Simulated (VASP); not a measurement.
# H22C11O5 in VASP: further runs, part 2 of 2

VASP 6.6.1. The steps go on from the part before.

**3. Single point, PBE+D3(BJ)**

INCAR

```
  PREC = Accurate
  ENCUT = 520
  EDIFF = 1E-6
  ISMEAR = -1
  SIGMA = 0.02
  LREAL = Auto
  LASPH = True
  NELM = 120
  ALGO = Normal
  ISIF = 2
  LWAVE = False
  LCHARG = False
  GGA = PE
  IVDW = 12
  NBANDS = 73
  GGA_COMPAT = False
```

KPOINTS

```
regular mesh
0
Gamma
  1 1 1
```

POSCAR

```
H22C11O5
1.0
    7.6105120000      0.0000000000      0.0000000000
    0.0000000000      7.6105120000      0.0000000000
    0.0000000000      0.0000000000      7.6105120000
C H O
11 22 5
Direct
    0.8659207160      0.5068252964      0.7312254419
    0.8172380518      0.4078569221      0.5896843734
    0.3570850424      0.3387682721      0.8879954463
    0.3151299150      0.2526768238      0.7304239189
    0.1502527031      0.9863462537      0.2563690853
    0.1034752984      0.8475645265      0.1559422020
    0.4089212395      0.6198925907      0.1806185970
    0.7215546076      0.3144203701      0.1880425391
    0.5952161957      0.9138675558      0.5312914558
    0.2666180672      0.7178492065      0.6854203764
    0.7378610007     -0.0560146282      0.9811297847
    0.8257788701      0.6185260597      0.7926404951
    0.9707888247      0.4431764906      0.8045188024
    0.7134474001      0.4469475904      0.5002422964
    0.8745009534      0.2803622148      0.5598309286
    0.4884559672      0.3514086831      0.9379789428
    0.2439126303      0.4011950839      0.9730488566
    0.4138223552      0.1784899623      0.6673532609
    0.1767029603      0.2473420974      0.6720441411
    0.1803163834      1.1053132825      0.1600023757
    0.1852831978      0.9895392058      0.4045982714
    0.0928452645      0.8860770471      0.0078838323
    0.0603113168      0.7127641347      0.2003018982
    0.2997958613      0.6472757680      0.0832532686
    0.5361662921      0.6815178795      0.1450887930
    0.6006823194      0.2381968519      0.2084748043
    0.8618868218      0.2680108776      0.2228365188
    0.5674519664      0.8817146599      0.6644888018
    0.5299643441      0.8362380875      0.4370271015
    0.3222385038      0.6423089537      0.5649422798
    0.3190981106      0.7039605220      0.8233611615
    0.6973643823     -0.1168909529      1.1180456716
    0.7915498984     -0.1657707129      0.8805846440
    0.3638782778      0.5635757489      0.3295310486
    0.7133028632      0.4636613148      0.1304774239
    0.6942239891      1.0214030278      0.4761703286
    0.1633004455      0.8423086384      0.6686015343
    0.7703818087      0.0980485938      0.9356006534
```

Potentials or basis: VASP PAW PBE potentials, release 64 (C, H, O).

Run with:

```bash
> cat potpaw_PBE.64/C/POTCAR potpaw_PBE.64/H/POTCAR potpaw_PBE.64/O/POTCAR > POTCAR
> mpirun -np 1 vasp_gam > vasp.out
```

OUTCAR:

```text
PREC = Accurate
   ENCUT = 520
   EDIFF = 1E-6
   ISMEAR = -1
   LREAL = Auto
   LASPH = True
   NELM = 120
   ISIF = 2
   GGA = PE
   IVDW = 12
 IVDW          = 12

 ion  position               nearest neighbor table
   1  0.866  0.507  0.731-  12 1.02  13 1.09   2 1.37
   2  0.817  0.408  0.590-  14 1.08  15 1.09   1 1.37
   3  0.357  0.339  0.888-  16 1.07  17 1.18   4 1.40
   4  0.315  0.253  0.730-  18 1.06  19 1.14   3 1.40
   5  0.150  0.986  0.256-  21 1.16  20 1.19   6 1.35
   6  0.103  0.848  0.156-  23 1.13  22 1.17   5 1.35
   7  0.409  0.620  0.181-  25 1.11  24 1.13  34 1.26
   8  0.722  0.314  0.188-  26 1.10  27 1.16  35 1.22
   9  0.595  0.914  0.531-  29 1.05  28 1.06  36 1.19
  10  0.267  0.718  0.685-  31 1.13  30 1.16  37 1.24
  11  0.738  0.944  0.981-  32 1.18  33 1.20  38 1.25
  12  0.826  0.619  0.793-   1 1.02
  13  0.971  0.443  0.805-   1 1.09
  14  0.713  0.447  0.500-   2 1.08
  15  0.875  0.280  0.560-   2 1.09
  16  0.488  0.351  0.938-   3 1.07
[... 257 lines left out ...]
 cond. band min:       0.1392330481   @ k =   0.0000   0.0000   0.0000
 fundamental gap:      2.7413417626
 Fermi energy:        -2.0364032845

 k-point     1 :       0.0000    0.0000    0.0000
  band No.  band energies     occupation
      1     -23.7901      2.00000
      2     -23.2071      2.00000
      3     -23.0608      2.00000
      4     -22.8785      2.00000
      5     -22.6735      2.00000
      6     -15.3081      2.00000
[... 52 lines left out ...]
     59       4.1698      0.00000
     60       4.3380      0.00000
 [bands above 60 left out]

------------------------ aborting loop because EDIFF is reached ----------------------------------------

 Edisp (eV)   -1.75491

 E8    (eV) :    -0.4063

  FORCE on cell =-STRESS in cart. coord.  units (eV):
  Direction    XX          YY          ZZ          XY          YZ          ZX
  --------------------------------------------------------------------------------------
  -------------------------------------------------------------------------------------
  Total      -2.49972    -2.87823   -13.57149    -1.03069     0.89917     1.40776
  in kB      -9.08573   -10.46151   -49.32835    -3.74627     3.26823     5.11679
  external pressure =      -22.96 kB  Pullay stress =        0.00 kB

 VOLUME and BASIS-vectors are now :
 -----------------------------------------------------------------------------
  energy-cutoff  :      520.00
  volume of cell :      440.80
      direct lattice vectors                 reciprocal lattice vectors
     7.610512000  0.000000000  0.000000000     0.131397204  0.000000000  0.000000000
     0.000000000  7.610512000  0.000000000     0.000000000  0.131397204  0.000000000
     0.000000000  0.000000000  7.610512000     0.000000000  0.000000000  0.131397204

 POSITION                                       TOTAL-FORCE (eV/Angst)
 -----------------------------------------------------------------------------------
      6.59010      3.85720      5.56500         1.429912     -4.556785     -2.163117
      6.21960      3.10400      4.48780        -0.196303      1.668034      1.197109
      2.71760      2.57820      6.75810        -3.281134     -0.718970     -1.758222
      2.39830      1.92300      5.55890        -1.295938      1.779103      2.917058
      1.14350      7.50660      1.95110         1.166018      1.022737     -0.849034
      0.78750      6.45040      1.18680        -0.807029      0.446028     -1.039158
[... 30 lines left out ...]
      1.24280      6.41040      5.08840         0.360462     -0.984450     -0.259740
      5.86300      0.74620      7.12040        -1.327168     -1.981871      1.332189
 -----------------------------------------------------------------------------------
    total drift:                                0.014250     -0.004772     -0.007330

  FREE ENERGIE OF THE ION-ELECTRON SYSTEM (eV)
  ---------------------------------------------------
  free  energy   TOTEN  =      -206.1398861098 eV

  energy  without entropy=     -206.1398861098  energy(sigma->0) =     -206.13988611
```

Run time: 2.1 min. Hardware: 1 thread of Intel Xeon (Emerald Rapids), shared host; peak memory 0.46 GiB.

Results:

| Quantity | Value |
| --- | --- |
| Free energy | -206.1399 eV |
| Pressure | -2.3 GPa |
| Largest force | 5.243 eV/Å |
| Band gap on the k mesh | 2.74 eV |
| Dispersion energy per atom | -0.046 eV |

Forces on the atoms (eV/Å):
```
C    1.430 -4.557 -2.163
C   -0.196  1.668  1.197
C   -3.281 -0.719 -1.758
C   -1.296  1.779  2.917
C    1.166  1.023 -0.849
C   -0.807  0.446 -1.039
C   -1.855  0.696  1.890
C    1.944  0.340  0.010
C   -0.425 -0.881 -0.681
C   -0.069  1.506 -0.299
C    2.485 -0.389 -1.280
H   -1.451  2.562  0.522
H    0.253  0.041  0.399
H   -0.282  0.219 -0.089
H    0.239  0.042  0.212
H    0.485 -0.171  0.086
H    1.621 -0.790 -1.367
H    0.949 -0.362 -0.849
H    1.411  0.043  0.822
H   -0.276 -1.175  2.122
H   -0.782 -0.091 -1.823
H   -0.016 -1.052  1.674
H    0.398  1.044 -0.207
H    0.710 -0.624  0.027
H   -0.035 -0.380  0.435
H    0.047 -0.532  0.227
H   -1.478 -0.384  0.030
H   -0.008  0.059  1.845
H   -1.302 -1.380 -1.074
H   -0.543  0.294  1.280
H    0.113 -0.795 -0.446
H    0.044  1.405 -1.302
H   -1.156  1.189  1.304
O    1.253  0.350 -2.271
O   -0.170  0.386 -0.367
O    1.846  2.159 -0.204
O    0.360 -0.984 -0.260
O   -1.327 -1.982  1.332
```

Levels at points of the mesh, in eV from the valence-band top:
```tsv
k point	band 45	band 46	band 47	band 48	band 49	band 50	band 51	band 52
(0.00, 0.00, 0.00)	-0.30	-0.21	-0.04	0.00	2.74	3.13	3.28	3.31
```

Caveat: the k points lie up to 0.83 Å⁻¹ apart.
